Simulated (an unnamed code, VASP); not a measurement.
One calculation of Mg, two programs

```
Mg
1.0
     0.00000    2.20846    2.20846
     2.20846    0.00000    2.20846
     2.20846    2.20846    0.00000
Mg
1
Direct
  0.00000 0.00000 0.00000
```

Alike in both runs: task single point; functional PBE; k mesh 16 × 16 × 16; occupations gaussian, width 0.1 eV; no spin polarisation.

|  | VASP | unnamed code |
| --- | --- | --- |
| version | VASP 6.6.1 | unnamed code |
| potentials or method | VASP PAW PBE potentials, release 64 (Mg) | scalar-relativistic, plane waves, PAW |
| plane-wave cutoff (eV) | 600 | 420 |
| valence electrons in the cell | 2 | 10 |

|  | VASP | unnamed code | unnamed code less VASP |
| --- | --- | --- | --- |
| gap on the k mesh at the Fermi level (eV) | none | none | - |
| pressure (GPa) | 2.8 | 2.9 | +0.12 |

A gap of «none» marks a metal or a gap that the smearing closes. VASP's potentials hold 2 valence electrons a cell and the unnamed code's 10, so a difference there can come from the potentials and not from the codes.

Run times:

|  | VASP | unnamed code |
| --- | --- | --- |
| wall time | not given | 6 s |
| run on | 1 core | 1 thread |
| processor | Intel Xeon Platinum 8259CL (Skylake/Cascade Lake) | not recorded |
| launch command | `mpirun -np 1 vasp_std > vasp.out` | `dft run input.yaml --threads 1 --pin off --max-ram 1331MiB --backend cpu --events-out ev --progress --plain --runs-dir out` |

Each time is that of a single run on a host shared with other jobs, which can slow it. A time includes anything else that the run computed. The unnamed code was a development build.
